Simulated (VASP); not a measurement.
# Cs8N (P6/mmm) in VASP: single point with PBE

Aim: the single point of Cs8N with PBE.

Program: VASP 6.6.1. These are calculated values, not measurements. Logs are shortened: lines on timing, memory, paths and dates and some standing lists are left out, and cuts for length are marked.

## (1) The cell of the first run

Symmetry: P6/mmm, No. 191, hexagonal system. The conventional cell has a = 6.988 Å, b = 6.988 Å, c = 9.622 Å, α = 90.00°, β = 90.00°, γ = 120.00°. Within 4.9 Å of Cs (site symmetry mmm) lie 2 N at 3.49 Å and 10 Cs at 3.49 to 4.81 Å. Within 4.6 Å of Cs (site symmetry mmm) lie 8 Cs at 3.49 to 3.89 Å. Within 4.1 Å of Cs (site symmetry 6mm) lie 1 N at 3.11 Å and 7 Cs at 3.41 to 3.89 Å. N (site symmetry 6/mmm) has 8 Cs at 3.11 to 3.49 Å within 4.1 Å.

The cell was generated, and may not be a known phase.

## (2) Single point, PBE

File INCAR:

```
SYSTEM = Cs8N
PREC     = Accurate       ! precision mode
ENCUT    = 600            ! plane-wave cutoff, eV
EDIFF    = 1E-6           ! SCF threshold, eV
ISMEAR   = 0              ! smearing method
SIGMA    = 0.1            ! smearing width, eV
LREAL    = .FALSE.        ! projectors in reciprocal space
LASPH    = .TRUE.         ! aspherical terms in the spheres
NELM     = 120            ! most SCF steps
ALGO     = Normal         ! electronic algorithm
ISIF     = 2              ! what is computed and relaxed
LWAVE    = .FALSE.        ! write WAVECAR
LCHARG   = .TRUE.         ! write CHGCAR
GGA      = PE             ! functional
LELF     = .TRUE.         ! ELF
LVHAR    = .TRUE.       
NBANDS   = 48             ! bands
GGA_COMPAT= .FALSE.
```

File KPOINTS:

```
Automatic mesh
0
G
  3 3 2
  0 0 0
```

File POSCAR:

```
Cs8N
1.0
    6.9875754800      0.0000000000      0.0000000000
   -3.4937877400      6.0514178800      0.0000000000
    0.0000000000      0.0000000000      9.6217806000
Cs N
8 1
Direct
    0.5000000000      0.0000000000      0.0000000000
    0.0000000000      0.5000000000      0.0000000000
    0.5000000000      0.5000000000      0.0000000000
    0.5000000000      0.0000000000      0.5000000000
    0.0000000000      0.5000000000      0.5000000000
    0.5000000000      0.5000000000      0.5000000000
    0.0000000000      0.0000000000      0.3227892300
    0.0000000000      0.0000000000      0.6772107700
    0.0000000000      0.0000000000      0.0000000000
```

Potentials or basis: VASP PAW PBE potentials, release 64 (Cs_sv, N).

Run with:

```bash
cat potpaw_PBE.64/Cs_sv/POTCAR potpaw_PBE.64/N/POTCAR > POTCAR
mpirun -np 1 vasp_std > vasp.out
```

OUTCAR:

```text
SYSTEM = Cs8N
   PREC = Accurate
   ENCUT = 600
   EDIFF = 1E-6
   ISMEAR = 0
   LREAL = .FALSE.
   LASPH = .TRUE.
   NELM = 120
   ISIF = 2
   GGA = PE

 ion  position               nearest neighbor table
   1  0.500  0.000  0.000-
   2  0.000  0.500  0.000-
   3  0.500  0.500  0.000-
   4  0.500  0.000  0.500-
   5  0.000  0.500  0.500-
   6  0.500  0.500  0.500-
   7  0.000  0.000  0.323-
   8  0.000  0.000  0.677-
   9  0.000  0.000  0.000-

  LATTYP: Found a hexagonal cell.
 ALAT       =     6.9875754800
 C/A-ratio  =     1.3769841381

  Lattice vectors:

 A1 = (   6.9875754800,   0.0000000000,   0.0000000000)
 A2 = (  -3.4937877400,   6.0514178800,   0.0000000000)
 A3 = (   0.0000000000,   0.0000000000,   9.6217806000)

Analysis of symmetry for initial positions (statically):
=====================================================================
 Subroutine PRICEL returns:
 Original cell was already a primitive cell.

 Routine SETGRP: Setting up the symmetry group for a
 hexagonal supercell.

 Subroutine GETGRP returns: Found 24 space group operations
 (whereof 24 operations were pure point group operations)
 out of a pool of 24 trial point group operations.

The static configuration has the point symmetry D_6h.

Analysis of symmetry for dynamics (positions and initial velocities):
=====================================================================
 Subroutine PRICEL returns:
 Original cell was already a primitive cell.

 Routine SETGRP: Setting up the symmetry group for a
 hexagonal supercell.

 Subroutine GETGRP returns: Found 24 space group operations
 (whereof 24 operations were pure point group operations)
 out of a pool of 24 trial point group operations.

The dynamic configuration has the point symmetry D_6h.

 Subroutine INISYM returns: Found 24 space group operations
 (whereof 24 operations are pure point group operations),
 and found     1 'primitive' translations

----------------------------------------------------------------------------------------

                                     Primitive cell

  volume of cell :     406.8545

[... 84 lines left out ...]
   LREAL  =      F    real-space projection
   EDIFFG = 0.1E-04   stopping-criterion for IOM
   NSW    =      0    number of steps for IOM
   IBRION =     -1    ionic relax: 0-MD 1-quasi-New 2-CG
   NFREE  =      0    steps in history (QN), initial steepest desc. (CG)
   ISIF   =      2    stress and relaxation
   ISYM   =      2    0-nonsym 1-usesym 2-fastsym
   POTIM  = 0.5000    time-step for ionic-motion
   TEBEG  =    0.0;   TEEND  =   0.0 temperature during run
   PSTRESS=    0.0 pullay stress
   NELECT =      77.0000    total number of electrons
   NUPDOWN=      -1.0000    fix difference up-down
   EMIN   =  10.00;   EMAX   =-10.00  energy-range for DOS
   EFERMI =   0.00;   METHOD = LEGACY
   ISMEAR =     0;   SIGMA  =   0.10  broadening in eV -4-tet -1-fermi 0-gaus
   EFERMI_NEDOS =   21; number of points for ismear=-14 and -15
   IALGO  =     38    algorithm
   IMIX   =      4    mixing-type and parameters
     AMIX     =   0.40;   BMIX     =  1.00
     AMIX_MAG =   1.60;   BMIX_MAG =  1.00
  volume/ion in A,a.u.               =      45.21       305.07
  Fermi-wavevector in a.u.,A,eV,Ry     =   0.939922  1.776196 12.020125  0.883454
  Thomas-Fermi vector in A             =   2.067283
   LORBIT       =      0    0 simple, 1 ext, 2 COOP (PROOUT), +10 PAW based schemes
   GGA     = PE    functional components
   LHFCALC =     F    Hartree Fock is set to
   AEXX    =    0.0000 exact exchange contribution
   IVDW    =     0    specifies the selected vdW correction
   LEPSILON=     F    determine dielectric tensor
   LRPA    =     F    only Hartree local field effects (RPA)
 non-spin polarized calculation
 Gauss-broadening in eV      SIGMA  =   0.10
  energy-cutoff  :      600.00
  volume of cell :      406.85
 maximum number of plane-waves:     13614
 NGX is ok and might be reduce to    56

 number of electron      77.0000003 magnetization

 Free energy of the ion-electron system (eV)
  ---------------------------------------------------
  ext. energy  EPLUGINS =         0.00000000
  ---------------------------------------------------
  free energy    TOTEN  =        -6.56173380 eV

  energy without entropy =       -6.44626480  energy(sigma->0) =       -6.50399930

 E-fermi :   3.1959     XC(G=0):  -8.0529

 val. band max:        3.1881698730   @ k =   0.3333   0.0000   0.5000
 cond. band min:       3.1969598081   @ k =   0.0000   0.0000   0.5000
 fundamental gap:      0.0087899351
 Fermi energy:         3.1959014118

 k-point     1 :       0.0000    0.0000    0.0000
  band No.  band energies     occupation
      1     -21.2829      2.00000
      2     -20.7126      2.00000
      3     -20.7126      2.00000
      4     -20.7085      2.00000
      5     -20.4644      2.00000
      6     -20.2496      2.00000
[... 295 lines left out ...]
     47       5.1331      0.00000
     48       5.2367      0.00000

------------------------ aborting loop because EDIFF is reached ----------------------------------------

  FORCE on cell =-STRESS in cart. coord.  units (eV):
  Direction    XX          YY          ZZ          XY          YZ          ZX
  --------------------------------------------------------------------------------------
  -------------------------------------------------------------------------------------
  Total       12.5494628     12.5494628      2.8654150      0.0000000     -0.0000000      0.0000000
  in kB       49.4193025     49.4193025     11.2838941      0.0000000     -0.0000000      0.0000000
  external PRESSURE =      36.7074997 kB  Pullay stress =       0.0000000 kB

 VOLUME and BASIS-vectors are now :
 -----------------------------------------------------------------------------
  energy-cutoff  :      600.00
  volume of cell :      406.85
      direct lattice vectors                 reciprocal lattice vectors
     6.987575480  0.000000000  0.000000000     0.143111155  0.082625264  0.000000000
    -3.493787740  6.051417880  0.000000000     0.000000000  0.165250528  0.000000000
     0.000000000  0.000000000  9.621780600     0.000000000  0.000000000  0.103930867

 POSITION                                       TOTAL-FORCE (eV/Angst)
 -----------------------------------------------------------------------------------
      3.49379      0.00000      0.00000        -0.000000      0.000000      0.000000
     -1.74689      3.02571      0.00000        -0.000000      0.000000      0.000000
      1.74689      3.02571      0.00000        -0.000000      0.000000      0.000000
      3.49379      0.00000      4.81089        -0.000000      0.000000      0.000000
     -1.74689      3.02571      4.81089        -0.000000      0.000000      0.000000
      1.74689      3.02571      4.81089        -0.000000      0.000000      0.000000
      0.00000      0.00000      3.10581        -0.000000      0.000000     -1.975583
      0.00000      0.00000      6.51597         0.000000     -0.000000      1.975583
      0.00000      0.00000      0.00000        -0.000000      0.000000      0.000000
 -----------------------------------------------------------------------------------
    total drift:                               -0.000000      0.000000      0.000000

  FREE ENERGIE OF THE ION-ELECTRON SYSTEM (eV)
  ---------------------------------------------------
  free  energy   TOTEN  =        -6.5617338007 eV

  energy  without entropy=       -6.4462648006  energy(sigma->0) =       -6.50399930
```

It took 3.7 min on 1 thread of AMD EPYC 9R45 (Zen 5), shared host; peak memory 0.54 GiB.

What came out:

```yaml
Free_energy: -6.5617 eV
Pressure: 3.7 GPa
Largest_force: 1.976 eV/Å
Band_gap_on_the_k_mesh: zero (an odd number of electrons rules out a gap without spin polarisation)
```

Forces on the atoms (eV/Å):
```
Cs   0.000  0.000  0.000
Cs   0.000  0.000  0.000
Cs   0.000  0.000  0.000
Cs   0.000  0.000  0.000
Cs   0.000  0.000  0.000
Cs   0.000  0.000  0.000
Cs   0.000  0.000 -1.976
Cs   0.000  0.000  1.976
N    0.000  0.000  0.000
```

Stress tensor (GPa, compression positive):
```
4.94 0.00 0.00
0.00 4.94 0.00
0.00 0.00 1.13
```

Levels at points of the mesh, in eV from the Fermi level:
| k point | band 35 | band 36 | band 37 | band 38 | band 39 | band 40 | band 41 | band 42 | band 43 | band 44 |
| --- | --- | --- | --- | --- | --- | --- | --- | --- | --- | --- |
| (0.00, 0.00, 0.00) | -0.65 | -0.29 | -0.14 | -0.13 | -0.13 | -0.04 | -0.04 | 0.22 | 0.70 | 0.92 |
| (0.00, 0.00, 0.50) | -0.56 | -0.51 | -0.19 | -0.04 | -0.04 | -0.03 | 0.00 | 0.00 | 0.16 | 0.43 |

Caveat: the cell stands under pressure; spin-orbit coupling is left out, which moves the levels of the heavy elements; forces of over 1 eV/Å act on the atoms, so gaps and moduli don't describe the material at rest.
